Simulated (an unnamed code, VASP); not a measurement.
**Two plane-wave programs on F**

```
CELL_PARAMETERS angstrom
11.85123 0.00000 0.00000
0.00000 12.35123 0.00000
0.00000 0.00000 12.85123
ATOMIC_POSITIONS crystal
F 0.51788 0.56227 0.49319
F 0.49226 0.45134 0.50681
```

Alike in both runs: functional PBE; dispersion D3(BJ); k mesh 1 × 1 × 1; occupations gaussian, width 0.005 eV; no spin polarisation.

The unnamed code relaxed the structure, and its values are those at the end. VASP's run is a single point on that final structure, the one shown.

```csv
,VASP,unnamed code
version,VASP 6.6.1,unnamed code
potentials or method,"VASP PAW PBE potentials, release 64 (F)","scalar-relativistic, plane waves, PAW"
plane-wave cutoff (eV),520,420
valence electrons in the cell,14,14
```

The unnamed code gave:

| Quantity | Value |
| --- | --- |
| rms of the force components (eV/Å) | 0.005 |

Q: Which values does VASP return?

A: rms of the force components (eV/Å): 0.211.

One of these differences is far larger than is usual between the two programs; its cause wasn't traced.

Cost of the runs:

|  | unnamed code | VASP |
| --- | --- | --- |
| wall time | 6.7 s | not given |
| run on | 2 threads | 1 core |
| processor | AMD EPYC 7R13 (Zen 3) | Intel Xeon Platinum 8375C (Ice Lake) |
| GPUs | 1 NVIDIA H100 GPU | none |
| launch command | not recorded | `mpirun -np 1 vasp_gam > vasp.out` |

Each run was timed once on a host shared with other jobs, which can slow it. The unnamed code's time covers its whole relaxation, of 4 steps. The unnamed code was a development build. These times show the scale of the cost.
